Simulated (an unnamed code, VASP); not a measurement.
# One calculation of ZrC3, two programs

INCAR

```
SYSTEM = ZrC3
ALGO     = Normal         ! electronic algorithm
EDIFF    = 1E-6           ! SCF threshold, eV
ENCUT    = 600            ! plane-wave cutoff, eV
GGA      = PE             ! functional
GGA_COMPAT= .False.      
ISIF     = 2              ! what is computed and relaxed
ISMEAR   = 0              ! smearing method
LASPH    = .True.         ! aspherical terms in the spheres
LCHARG   = .True.         ! write CHGCAR
LELF     = .True.         ! ELF
LREAL    = .False.        ! projectors in reciprocal space
LVHAR    = .True.       
LWAVE    = .False.        ! write WAVECAR
NBANDS   = 20             ! bands
NELM     = 120            ! most SCF steps
PREC     = Accurate       ! precision mode
SIGMA    = 0.1            ! smearing width, eV
```

The input KPOINTS:

```
k-points
0
Gamma
  6 6 6
  0 0 0
```

Contents of POSCAR:

```
ZrC3
1.0
    0.0000000000      2.8126576985      2.8126576985
    2.8126576985      0.0000000000      2.8126576985
    2.8126576985      2.8126576985      0.0000000000
Zr C
1 3
Direct
    0.0000000000      0.0000000000      0.0000000000
    0.5000000000      0.5000000000      0.5000000000
    0.2500000000      0.2500000000      0.2500000000
    0.7500000000      0.7500000000      0.7500000000
```

Input for the unnamed code:

```yaml
crystal:
  lattice:
    - [0.0, 2.8126576985, 2.8126576985]
    - [2.8126576985, 0.0, 2.8126576985]
    - [2.8126576985, 2.8126576985, 0.0]
  atoms:
    - { symbol: Zr, position: [0.0, 0.0, 0.0] }
    - { symbol: C, position: [0.5, 0.5, 0.5] }
    - { symbol: C, position: [0.25, 0.25, 0.25] }
    - { symbol: C, position: [0.75, 0.75, 0.75] }
basis:
  ecutwfc: 420
kpoints:
  mp_grid: { grid: [6, 6, 6] }
hamiltonian:
  xc: pbe
scf:
  occupations: { method: gaussian, width: 0.1 }
  lower_state_search: "off"
output:
  forces: true
  stress: true
  eigenvalues: true
```

Alike in both runs: task single point; functional PBE; k mesh 6 × 6 × 6; occupations gaussian, width 0.1 eV; no spin polarisation.

|  | VASP | unnamed code |
| --- | --- | --- |
| version | VASP 6.6.1 | unnamed code |
| potentials or method | VASP PAW PBE potentials, release 64 (Zr_sv, C), cutoff 600 eV | scalar-relativistic, plane waves, PAW |
| valence electrons in the cell | 24 | 24 |

```tsv
	VASP	unnamed code	unnamed code less VASP
gap on the k mesh at the Fermi level (eV)	none	none	-
pressure (GPa)	-13.3	-13.3	-0.04
```

A gap of «none» marks a metal or a gap that the smearing closes. With one functional, cell and mesh, what is left measures potentials, basis and numerics.

Time and hardware:

- unnamed code: 0.6 s of wall time on 1 thread of an Intel Xeon 6975P-C (Granite Rapids), started by `dft run input.yaml --threads 1 --pin off --max-ram 2560MiB --backend cpu --events-out ev --progress --plain --runs-dir out`.

Each time is that of a single run on a shared host, so it is rough. A run may also have computed things that aren't shown. The unnamed code was a development build. These times show the scale of the cost.
